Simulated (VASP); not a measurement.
# CdSe (F-43m) in VASP: elastic constants with LDA

Aim: the elastic constants of CdSe with LDA.

Program: VASP 6.6.1. These are calculated values, not measurements. Logs are shortened: lines on timing, memory, paths and dates and some standing lists are left out, and cuts for length are marked.

### Step 1. The cell of the first run

Symmetry: F-43m, No. 216, cubic system. The conventional cell has a = 6.141 Å, b = 6.141 Å, c = 6.141 Å, α = 90.00°, β = 90.00°, γ = 90.00°. Within 3.5 Å of Cd (site symmetry -43m) lie 4 Se at 2.66 Å. Se (site symmetry -43m) has 4 Cd at 2.66 Å within 3.5 Å.

### Step 2. Elastic constants, LDA

The input, INCAR:

```
SYSTEM = CdSe
PREC = Accurate
ENCUT = 600
EDIFF = 1E-8
ISMEAR = -1
SIGMA = 0.05
LREAL = .FALSE.
LASPH = .TRUE.
NELM = 80
ALGO = Normal
ISIF = 3
LWAVE = .FALSE.
LCHARG = .FALSE.
GGA = CA
NBANDS = 16
IBRION = 6
NFREE = 2
POTIM = 0.015
NSW = 1
```

The input, KPOINTS:

```
Automatic mesh
0
G
  6 6 6
  0 0 0
```

The input, POSCAR:

```
CdSe
1.0
    0.0000000000      3.0702711986      3.0702711986
    3.0702711986      0.0000000000      3.0702711986
    3.0702711986      3.0702711986      0.0000000000
Cd Se
1 1
Direct
    0.0000000000      0.0000000000      0.0000000000
    0.2500000000      0.2500000000      0.2500000000
```

Potentials or basis: VASP PAW LDA potentials, release 64 (Cd, Se).

Launch:

```bash
$ cat potpaw_LDA.64/Cd/POTCAR potpaw_LDA.64/Se/POTCAR > POTCAR
$ mpirun -np 1 vasp_std > vasp.out
```

OUTCAR:

```text
SYSTEM = CdSe
   PREC = Accurate
   ENCUT = 600
   EDIFF = 1E-8
   ISMEAR = -1
   LREAL = .FALSE.
   LASPH = .TRUE.
   NELM = 80
   ISIF = 3
   GGA = CA
   IBRION = 6
   NFREE = 2
   POTIM = 0.015
   NSW = 1

 ion  position               nearest neighbor table
   1  0.000  0.000  0.000-   2 2.66   2 2.66   2 2.66   2 2.66
   2  0.250  0.250  0.250-   1 2.66   1 2.66   1 2.66   1 2.66

  LATTYP: Found a face centered cubic cell.
 ALAT       =     6.1405423972

  Lattice vectors:

 A1 = (   0.0000000000,   3.0702711986,   3.0702711986)
 A2 = (   3.0702711986,   0.0000000000,   3.0702711986)
 A3 = (   3.0702711986,   3.0702711986,   0.0000000000)

Analysis of symmetry for initial positions (statically):
=====================================================================
 Subroutine PRICEL returns:
 Original cell was already a primitive cell.

 Routine SETGRP: Setting up the symmetry group for a
 face centered cubic supercell.

 Subroutine GETGRP returns: Found 24 space group operations
 (whereof 24 operations were pure point group operations)
 out of a pool of 48 trial point group operations.

The static configuration has the point symmetry T_d .

Analysis of symmetry for dynamics (positions and initial velocities):
=====================================================================
 Subroutine PRICEL returns:
 Original cell was already a primitive cell.

 Routine SETGRP: Setting up the symmetry group for a
 face centered cubic supercell.

 Subroutine GETGRP returns: Found 24 space group operations
 (whereof 24 operations were pure point group operations)
 out of a pool of 48 trial point group operations.

The dynamic configuration has the point symmetry T_d .

 Subroutine INISYM returns: Found 24 space group operations
 (whereof 24 operations are pure point group operations),
 and found     1 'primitive' translations

----------------------------------------------------------------------------------------

                                     Primitive cell

  volume of cell :      57.8842

  direct lattice vectors                    reciprocal lattice vectors
     0.000000000  3.070271199  3.070271199    -0.162852063  0.162852063  0.162852063
     3.070271199  0.000000000  3.070271199     0.162852063 -0.162852063  0.162852063
     3.070271199  3.070271199  0.000000000     0.162852063  0.162852063 -0.162852063

  length of vectors
     4.342019169  4.342019169  4.342019169     0.282068048  0.282068048  0.282068048

  position of ions in fractional coordinates (direct lattice)
     0.000000000  0.000000000  0.000000000
     0.250000000  0.250000000  0.250000000

  ion indices of the primitive-cell ions
   primitive index   ion index
                 1           1
                 2           2

----------------------------------------------------------------------------------------

 KPOINTS: Automatic mesh

Automatic generation of k-mesh.
 Grid dimensions read from file:
 generate k-points for:    6    6    6

 Generating k-lattice:
[... 92 lines left out ...]

 number of electron      17.9999998 magnetization

 Free energy of the ion-electron system (eV)
  ---------------------------------------------------
  ext. energy  EPLUGINS =         0.00000000
  ---------------------------------------------------
  free energy    TOTEN  =        -6.72646598 eV

  energy without entropy =       -6.72613708  energy(sigma->0) =       -6.72630153

------------------------ aborting loop because EDIFF is reached ----------------------------------------

  FORCE on cell =-STRESS in cart. coord.  units (eV):
  Direction    XX          YY          ZZ          XY          YZ          ZX
  --------------------------------------------------------------------------------------
  -------------------------------------------------------------------------------------
  Total       -1.0543362     -1.0543362     -1.0543362      0.0000000     -0.0000000     -0.0000000
  in kB      -29.1829705    -29.1829705    -29.1829705      0.0000000     -0.0000000     -0.0000000
  external PRESSURE =     -29.1829705 kB  Pullay stress =       0.0000000 kB
[... 89 lines left out ...]
  FREE ENERGIE OF THE ION-ELECTRON SYSTEM (eV)
  ---------------------------------------------------
  free  energy   TOTEN  =        -6.7399007367 eV

  energy  without entropy=       -6.7396332470  energy(sigma->0) =       -6.73976699

[... ionic steps 4 to 14 ...]

--------------------------------------- Ionic step       15  -------------------------------------------

 number of electron      18.0000000 magnetization

------------------------ aborting loop because EDIFF is reached ----------------------------------------
[... 67 lines left out ...]
--------------------------------------- Ionic step       17  -------------------------------------------

 number of electron      17.9999998 magnetization

 Free energy of the ion-electron system (eV)
  ---------------------------------------------------
  ext. energy  EPLUGINS =         0.00000000
  ---------------------------------------------------
  free energy    TOTEN  =        -6.72598659 eV

  energy without entropy =       -6.72565799  energy(sigma->0) =       -6.72582229

 E-fermi :   0.7684     XC(G=0):  -9.1642

 val. band max:        0.5947165678   @ k =   0.0000   0.0000   0.0000
 cond. band min:       0.8880501672   @ k =   0.0000   0.0000   0.0000
 fundamental gap:      0.2933335993
 Fermi energy:         0.7684149045

 k-point     1 :       0.0000    0.0000    0.0000
  band No.  band energies     occupation
      1     -11.9039      2.00000
      2      -7.2830      2.00000
      3      -7.2747      2.00000
      4      -7.2665      2.00000
      5      -6.9258      2.00000
      6      -6.9257      2.00000
[... 433 lines left out ...]
      3      -7.1543      2.00000
      4      -6.9446      2.00000
      5      -6.9003      2.00000
      6      -6.6363      2.00000
[... 8 lines left out ...]
     15      12.1519      0.00000
     16      12.6437      0.00000

 [... further k-points ...]

------------------------ aborting loop because EDIFF is reached ----------------------------------------

  FORCE on cell =-STRESS in cart. coord.  units (eV):
  Direction    XX          YY          ZZ          XY          YZ          ZX
  --------------------------------------------------------------------------------------
  -------------------------------------------------------------------------------------
  Total       -1.0539413     -1.0524276     -1.0524276      0.0000000      0.0715521      0.0000000
  in kB      -29.1720383    -29.1301427    -29.1301427      0.0000000      1.9804908      0.0000000
  external PRESSURE =     -29.1441079 kB  Pullay stress =       0.0000000 kB
[... 17 lines left out ...]
  FREE ENERGIE OF THE ION-ELECTRON SYSTEM (eV)
  ---------------------------------------------------
  free  energy   TOTEN  =        -6.7259865877 eV

  energy  without entropy=       -6.7256579864  energy(sigma->0) =       -6.72582229

 INTERNAL STRAIN TENSORS FROM STRAINED CELLS
 ============================================

 INTERNAL STRAIN TENSOR FOR ION    1 for displacements in x,y,z  (eV/Angst):
          X           Y           Z          XY          YZ          ZX
  --------------------------------------------------------------------------------
  x    -0.00000    -0.00000    -0.00000     0.00000     4.77278     0.00000
  y    -0.00000    -0.00000    -0.00000     0.00000     0.00000     4.77256
  z    -0.00000     0.00000    -0.00000     4.77431     0.00000     0.00000

 INTERNAL STRAIN TENSORS FROM DISPLACED ATOMS
 ============================================

 INTERNAL STRAIN TENSOR FOR ION    1 for displacements in x,y,z  (eV/Angst):
          X           Y           Z          XY          YZ          ZX
  --------------------------------------------------------------------------------
  x     0.00000    -0.00000    -0.00000     0.00000     4.76906     0.00000
  y     0.00000     0.00000     0.00000     0.00000     0.00000     4.76906
  z    -0.00000    -0.00000     0.00000     4.76906     0.00000     0.00000

 INTERNAL STRAIN TENSOR FOR ION    2 for displacements in x,y,z  (eV/Angst):
          X           Y           Z          XY          YZ          ZX
  --------------------------------------------------------------------------------
  x     0.00000     0.00000     0.00000     0.00000    -4.76912     0.00000
  y     0.00000     0.00000     0.00000     0.00000     0.00000    -4.76912
  z     0.00000     0.00000     0.00000    -4.76912     0.00000     0.00000

 Eigenvectors and eigenvalues of the dynamical matrix
 ----------------------------------------------------

   1 f  =    4.731651 THz    29.729843 2PiTHz  157.830902 cm-1    19.568529 meV
             X         Y         Z           dx          dy          dz
      0.000000  0.000000  0.000000    -0.640244    0.044698    0.000000
      1.535136  1.535136  1.535136     0.765008   -0.053408    0.000000
[... 21 lines left out ...]
   6 f/i=    0.003325 THz     0.020893 2PiTHz    0.110917 cm-1     0.013752 meV
             X         Y         Z           dx          dy          dz
      0.000000  0.000000  0.000000     0.742645   -0.180414    0.063397
      1.535136  1.535136  1.535136     0.621528   -0.150991    0.053057

--------------------------------------------------------------------------------------------------------

 ELASTIC MODULI CONTR FROM IONIC RELAXATION (kBar)
 Direction    XX          YY          ZZ          XY          YZ          ZX
 --------------------------------------------------------------------------------
 XX          -0.0000     -0.0000     -0.0000      0.0000     -0.0000      0.0000
 YY          -0.0000     -0.0000     -0.0000      0.0000      0.0000     -0.0000
 ZZ          -0.0000     -0.0000     -0.0000     -0.0000      0.0000      0.0000
 XY           0.0000      0.0000     -0.0000   -148.2059      0.0000      0.0000
 YZ          -0.0000      0.0000      0.0000      0.0000   -148.2059      0.0000
 ZX           0.0000     -0.0000      0.0000      0.0000      0.0000   -148.2059
 --------------------------------------------------------------------------------

 TOTAL ELASTIC MODULI (kBar)
 Direction    XX          YY          ZZ          XY          YZ          ZX
 --------------------------------------------------------------------------------
 XX         606.2978    392.2180    392.2180      0.0000     -0.0000      0.0000
 YY         392.2180    606.2978    392.2180      0.0000      0.0000      0.0000
 ZZ         392.2180    392.2180    606.2978     -0.0000      0.0000      0.0000
 XY           0.0000      0.0000     -0.0000    245.7199      0.0000      0.0000
 YZ          -0.0000      0.0000      0.0000      0.0000    245.7199      0.0000
 ZX           0.0000      0.0000      0.0000      0.0000      0.0000    245.7199
 --------------------------------------------------------------------------------
```

Run time: 5.7 min. Hardware: 1 thread of Intel Xeon 6975P-C (Granite Rapids), shared host; peak memory 0.27 GiB.

Results:

```
Elastic constants C11, C12, C44                         : 58, 36, 25 GPa
Voigt bulk modulus                                      : 43 GPa
Highest phonon frequency at Γ, LO-TO splitting left out : 158 cm⁻¹
```

Phonon frequencies in cm⁻¹ (negative: imaginary):
| q point | frequencies |
| --- | --- |
| (0.000, 0.000, 0.000) | 0 0 0 158 158 158 |

Elastic tensor in Voigt notation (GPa, in the Cartesian axes of the cell as first typed):
```
58 36 36  0  0  0
36 58 36  0  0  0
36 36 58  0  0  0
 0  0  0 25  0  0
 0  0  0  0 25  0
 0  0  0  0  0 25
```

Clamped-ion elastic tensor (GPa):
```
58 36 36  0  0  0
36 58 36  0  0  0
36 36 58  0  0  0
 0  0  0 39  0  0
 0  0  0  0 39  0
 0  0  0  0  0 39
```

Note on the elastic constants: the cell is under a tension of 2.9 GPa (a pressure of −2.9 GPa), the mean of the first three numbers on OUTCAR's first "in kB" line. VASP's IBRION = 6 tables leave the pressure out of the nine constants of the upper-left block (C11, C12, …, C33). This is a convention, and it matters only for a stressed cell: the moduli and the test of stability need the slopes of stress against strain, which include it. So 2.9 GPa was taken from those nine, and the others, such as C44, are unchanged. That makes C11 58 GPa in place of 61, and the Voigt bulk modulus 43 GPa in place of 46. The table in the OUTCAR excerpt is as VASP printed it.

Caveat: the cell is under stress, which shifts elastic constants.
